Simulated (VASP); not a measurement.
# La2Ir (P6/mmm) in VASP: relaxation of cell and atoms with PBE

Aim: the relaxation of cell and atoms of La2Ir with PBE.

Program: VASP 6.6.1. These are calculated values, not measurements. Logs are shortened: lines on timing, memory, paths and dates and some standing lists are left out, and cuts for length are marked.

### 1 The cell of the first run

It takes space group P6/mmm (No. 191, hexagonal). The conventional cell has a = 5.301 Å, b = 5.301 Å, c = 3.057 Å, α = 90.00°, β = 90.00°, γ = 120.00°. Within 4.0 Å of La (site symmetry -6m2) lie 5 La at 3.06 Å and 3 Ir at 3.06 Å. Within 4.0 Å of Ir (site symmetry 6/mmm) lie 2 Ir at 3.06 Å and 6 La at 3.06 Å.

The cell was generated, and may not be a known phase.

### 2 Relaxation of cell and atoms, PBE

INCAR

```
SYSTEM = La2Ir
ALGO = Normal ; EDIFF = 1E-7
EDIFFG = -0.04 ; ENCUT = 500
GGA = PE ; GGA_COMPAT = .False.
IBRION = 2 ; ISIF = 3
ISMEAR = 0 ; LASPH = .True.
LCHARG = .False. ; LMAXMIX = 6
LREAL = .False. ; LWAVE = .False.
NELM = 200 ; NELMIN = 4
NSW = 90 ; PREC = Accurate
SIGMA = 0.1
```

KPOINTS

```
k-points
0
Gamma
  6 6 6
  0 0 0
```

POSCAR

```
La2Ir
1.0
    5.3012011508      0.0000000000      0.0000000000
   -2.6506005754      4.5909748672      0.0000000000
    0.0000000000      0.0000000000      3.0574448176
La Ir
2 1
Direct
    0.6666666667      0.3333333333      0.0000000000
    0.3333333333      0.6666666667      0.0000000000
    0.0000000000      0.0000000000      0.0000000000
```

Potentials or basis: VASP PAW PBE potentials, release 64 (La, Ir).

On the command line:

```bash
$ cat potpaw_PBE.64/La/POTCAR potpaw_PBE.64/Ir/POTCAR > POTCAR
$ mpirun -np 1 vasp_std > vasp.out
```

OUTCAR:

```text
SYSTEM = La2Ir
   EDIFF = 1E-7
   EDIFFG = -0.04
   ENCUT = 500
   GGA = PE
   IBRION = 2
   ISIF = 3
   ISMEAR = 0
   LASPH = .True.
   LREAL = .False.
   NELM = 200
   NELMIN = 4
   NSW = 90
   PREC = Accurate

 ion  position               nearest neighbor table
   1  0.667  0.333  0.000-   2 3.06   3 3.06   2 3.06   3 3.06   3 3.06   2 3.06
   2  0.333  0.667  0.000-   3 3.06   1 3.06   1 3.06   3 3.06   3 3.06   1 3.06
   3  0.000  0.000  0.000-   1 3.06   2 3.06   1 3.06   2 3.06   1 3.06   2 3.06

  LATTYP: Found a hexagonal cell.
 ALAT       =     5.3012011508
 C/A-ratio  =     0.5767456715

  Lattice vectors:

 A1 = (   5.3012011508,   0.0000000000,   0.0000000000)
 A2 = (  -2.6506005754,   4.5909748672,   0.0000000000)
 A3 = (   0.0000000000,   0.0000000000,   3.0574448176)

Analysis of symmetry for initial positions (statically):
=====================================================================
 Subroutine PRICEL returns:
 Original cell was already a primitive cell.

 Routine SETGRP: Setting up the symmetry group for a
 hexagonal supercell.

 Subroutine GETGRP returns: Found 24 space group operations
 (whereof 24 operations were pure point group operations)
 out of a pool of 24 trial point group operations.

The static configuration has the point symmetry D_6h.

Analysis of symmetry for dynamics (positions and initial velocities):
=====================================================================
 Subroutine PRICEL returns:
 Original cell was already a primitive cell.

 Routine SETGRP: Setting up the symmetry group for a
 hexagonal supercell.

 Subroutine GETGRP returns: Found 24 space group operations
 (whereof 24 operations were pure point group operations)
 out of a pool of 24 trial point group operations.

The dynamic configuration has the point symmetry D_6h.

 Subroutine INISYM returns: Found 24 space group operations
 (whereof 24 operations are pure point group operations),
 and found     1 'primitive' translations

----------------------------------------------------------------------------------------

                                     Primitive cell

  volume of cell :      74.4111

  direct lattice vectors                    reciprocal lattice vectors
     5.301201151  0.000000000  0.000000000     0.188636494  0.108909331  0.000000000
    -2.650600575  4.590974867  0.000000000     0.000000000  0.217818661  0.000000000
     0.000000000  0.000000000  3.057444818     0.000000000  0.000000000  0.327070498

  length of vectors
     5.301201151  5.301201151  3.057444818     0.217818661  0.217818661  0.327070498

  position of ions in fractional coordinates (direct lattice)
     0.666666667  0.333333333  0.000000000
     0.333333333  0.666666667  0.000000000
     0.000000000  0.000000000  0.000000000

  ion indices of the primitive-cell ions
   primitive index   ion index
                 1           1
                 2           2
                 3           3

----------------------------------------------------------------------------------------

 KPOINTS: k-points

Automatic generation of k-mesh.
 Grid dimensions read from file:
 generate k-points for:    6    6    6

 Generating k-lattice:

  Cartesian coordinates                     Fractional coordinates (reciprocal lattice)
     0.031439416  0.018151555  0.000000000     0.166666667  0.000000000  0.000000000
     0.000000000  0.036303110  0.000000000     0.000000000  0.166666667  0.000000000
     0.000000000  0.000000000  0.054511750     0.000000000  0.000000000  0.166666667

  Length of vectors
     0.036303110  0.036303110  0.054511750

  Shift w.r.t. Gamma in fractional coordinates (k-lattice)
     0.000000000  0.000000000  0.000000000

 Subroutine IBZKPT returns following result:
 ===========================================

 Found     28 irreducible k-points:

 Following reciprocal coordinates:
            Coordinates               Weight
  0.000000  0.000000  0.000000      1.000000
  0.166667  0.000000  0.000000      6.000000
  0.333333  0.000000  0.000000      6.000000
  0.500000  0.000000  0.000000      3.000000
  0.166667  0.166667  0.000000      6.000000
  0.333333  0.166667  0.000000     12.000000
[... 16 lines left out ...]
  0.166667  0.000000  0.500000      6.000000
  0.333333  0.000000  0.500000      6.000000
 [... further k-points ...]
   k-points           NKPTS =     28   k-points in BZ     NKDIM =     28   number of bands    NBANDS=     19
   number of dos      NEDOS =    301   number of ions     NIONS =      3
   total plane-waves  NPLWV =  38400
   dimension x,y,z NGX =    40 NGY =   40 NGZ =   24
   dimension x,y,z NGXF=    80 NGYF=   80 NGZF=   48
   ions per type =               2   1
   NGX,Y,Z   is equivalent  to a cutoff of  12.54, 12.54, 13.05 a.u.
   NGXF,Y,Z  is equivalent  to a cutoff of  25.09, 25.09, 26.10 a.u.
 SYSTEM =  La2Ir
   PREC   = accura    normal or accurate (medium, high low for compatibility)
   ISTART =      0    job   : 0-new  1-cont  2-samecut
   ICHARG =      2    charge: 1-file 2-atom 10-const
   ISPIN  =      1    spin polarized calculation?
   LNONCOLLINEAR =      F non collinear calculations
   LSORBIT =      F    spin-orbit coupling
   LASPH  =      T    aspherical Exc in radial PAW
   ENCUT  =  500.0 eV  36.75 Ry    6.06 a.u.   9.67  9.67  5.57*2*pi/ulx,y,z
   NELM   =    200;   NELMIN=  4; NELMDL= -5     # of ELM steps
   EDIFF  = 0.1E-06   stopping-criterion for ELM
   LREAL  =      F    real-space projection
   EDIFFG = -.4E-01   stopping-criterion for IOM
   NSW    =     90    number of steps for IOM
   IBRION =      2    ionic relax: 0-MD 1-quasi-New 2-CG
   NFREE  =      1    steps in history (QN), initial steepest desc. (CG)
   ISIF   =      3    stress and relaxation
   ISYM   =      2    0-nonsym 1-usesym 2-fastsym
   POTIM  = 0.5000    time-step for ionic-motion
   TEBEG  =    0.0;   TEEND  =   0.0 temperature during run
   PSTRESS=    0.0 pullay stress
   NELECT =      31.0000    total number of electrons
   NUPDOWN=      -1.0000    fix difference up-down
   EMIN   =  10.00;   EMAX   =-10.00  energy-range for DOS
   EFERMI =   0.00;   METHOD = LEGACY
   ISMEAR =     0;   SIGMA  =   0.10  broadening in eV -4-tet -1-fermi 0-gaus
   EFERMI_NEDOS =   21; number of points for ismear=-14 and -15
   IALGO  =     38    algorithm
   IMIX   =      4    mixing-type and parameters
     AMIX     =   0.40;   BMIX     =  1.00
     AMIX_MAG =   1.60;   BMIX_MAG =  1.00
  volume/ion in A,a.u.               =      24.80       167.38
  Fermi-wavevector in a.u.,A,eV,Ry     =   1.222689  2.310548 20.340291  1.494969
  Thomas-Fermi vector in A             =   2.357827
   LORBIT       =      0    0 simple, 1 ext, 2 COOP (PROOUT), +10 PAW based schemes
   GGA     = PE    functional components
   LHFCALC =     F    Hartree Fock is set to
   AEXX    =    0.0000 exact exchange contribution
   IVDW    =     0    specifies the selected vdW correction
   LEPSILON=     F    determine dielectric tensor
   LRPA    =     F    only Hartree local field effects (RPA)
 conjugate gradient relaxation of ions
 non-spin polarized calculation
 Gauss-broadening in eV      SIGMA  =   0.10
  energy-cutoff  :      500.00
  volume of cell :       74.41
 maximum number of plane-waves:      1931
 NGX is ok and might be reduce to    40

--------------------------------------- Ionic step        1  -------------------------------------------

 number of electron      31.0000001 magnetization

 Free energy of the ion-electron system (eV)
  ---------------------------------------------------
  ext. energy  EPLUGINS =         0.00000000
  ---------------------------------------------------
  free energy    TOTEN  =       -17.95379601 eV

  energy without entropy =      -17.93826843  energy(sigma->0) =      -17.94603222

------------------------ aborting loop because EDIFF is reached ----------------------------------------

  FORCE on cell =-STRESS in cart. coord.  units (eV):
  Direction    XX          YY          ZZ          XY          YZ          ZX
  --------------------------------------------------------------------------------------
  -------------------------------------------------------------------------------------
  Total        0.2707328      0.2707328     -1.1307309      0.0000000      0.0000000      0.0000000
  in kB        5.8292628      5.8292628    -24.3462465      0.0000000      0.0000000      0.0000000
  external PRESSURE =      -4.2292403 kB  Pullay stress =       0.0000000 kB
[... 59 lines left out ...]
  energy  without entropy=      -17.9455434505  energy(sigma->0) =      -17.95329135

--------------------------------------- Ionic step        3  -------------------------------------------

 number of electron      31.0000000 magnetization

 Free energy of the ion-electron system (eV)
  ---------------------------------------------------
  ext. energy  EPLUGINS =         0.00000000
  ---------------------------------------------------
  free energy    TOTEN  =       -17.96236564 eV

  energy without entropy =      -17.94695814  energy(sigma->0) =      -17.95466189

 E-fermi :   9.8370     XC(G=0): -11.1428

 val. band max:        9.8346929405   @ k =   0.3333   0.0000   0.3333
 cond. band min:       9.8870804782   @ k =   0.3333   0.1667   0.1667
 fundamental gap:      0.0523875377
 Fermi energy:         9.8369612022

 k-point     1 :       0.0000    0.0000    0.0000
  band No.  band energies     occupation
      1     -23.3067      2.00000
      2     -22.5295      2.00000
      3      -7.9405      2.00000
      4      -7.9405      2.00000
      5      -5.8342      2.00000
      6      -5.8342      2.00000
[... 11 lines left out ...]
     18      10.3833      0.00000
     19      11.3951      0.00000
[... 489 lines left out ...]
      3      -8.5689      2.00000
      4      -8.0991      2.00000
      5      -7.4533      2.00000
      6      -7.0274      2.00000
[... 11 lines left out ...]
     18      10.8312      0.00000
     19      11.7018      0.00000

 [... further k-points ...]

------------------------ aborting loop because EDIFF is reached ----------------------------------------

  FORCE on cell =-STRESS in cart. coord.  units (eV):
  Direction    XX          YY          ZZ          XY          YZ          ZX
  --------------------------------------------------------------------------------------
  -------------------------------------------------------------------------------------
  Total       -0.1184638     -0.1184638     -0.0557338     -0.0000000     -0.0000000      0.0000000
  in kB       -2.5685529     -2.5685529     -1.2084313     -0.0000000     -0.0000000      0.0000000
  external PRESSURE =      -2.1151790 kB  Pullay stress =       0.0000000 kB
[... 18 lines left out ...]
  FREE ENERGIE OF THE ION-ELECTRON SYSTEM (eV)
  ---------------------------------------------------
  free  energy   TOTEN  =       -17.9623656437 eV

  energy  without entropy=      -17.9469581443  energy(sigma->0) =      -17.95466189

 reached required accuracy - stopping structural energy minimisation
```

Run time: 2 min. Hardware: 1 thread of Intel Xeon 8481C, shared host; peak memory 0.23 GiB.

Results:

| Quantity | Value |
| --- | --- |
| Free energy | -17.9624 eV |
| Relaxed volume | 24.63 Å³/atom |
| Relaxed cell | a = 5.318 Å, b = 5.318 Å, c = 3.017 Å, α = 90.00°, β = 90.00°, γ = 120.00° |
| Space group after relaxing (to 0.1 Å) | P6/mmm (No. 191) |
| Energy gained by relaxing | 2.9 meV/atom |
| Ionic steps | 3 |
| Pressure after relaxing | -0.2 GPa |
| Band gap on the k mesh | zero (an odd number of electrons rules out a gap without spin polarisation) |

The path:
| step | energy change (eV) | largest force (eV/Å) | pressure (GPa) | volume (Å³) |
| --- | --- | --- | --- | --- |
| 1 | 0.0000 | 0.0000 | -0.42 | 74.41 |
| 2 | -0.0072 | 0.0000 | -0.09 | 73.70 |
| 3 | -0.0086 | 0.0000 | -0.21 | 73.89 |

Final structure:
```
La Ir
1.0
     5.31796    0.00000    0.00000
    -2.65898    4.60549    0.00000
     0.00000    0.00000    3.01708
La Ir
2 1
Direct
  0.66667 0.33333 0.00000
  0.33333 0.66667 0.00000
  0.00000 0.00000 0.00000
```

Caveat: spin-orbit coupling is left out, which moves the levels of the heavy elements.

The gap in the log of VASP goes by the Fermi energy; the results here count the filled bands.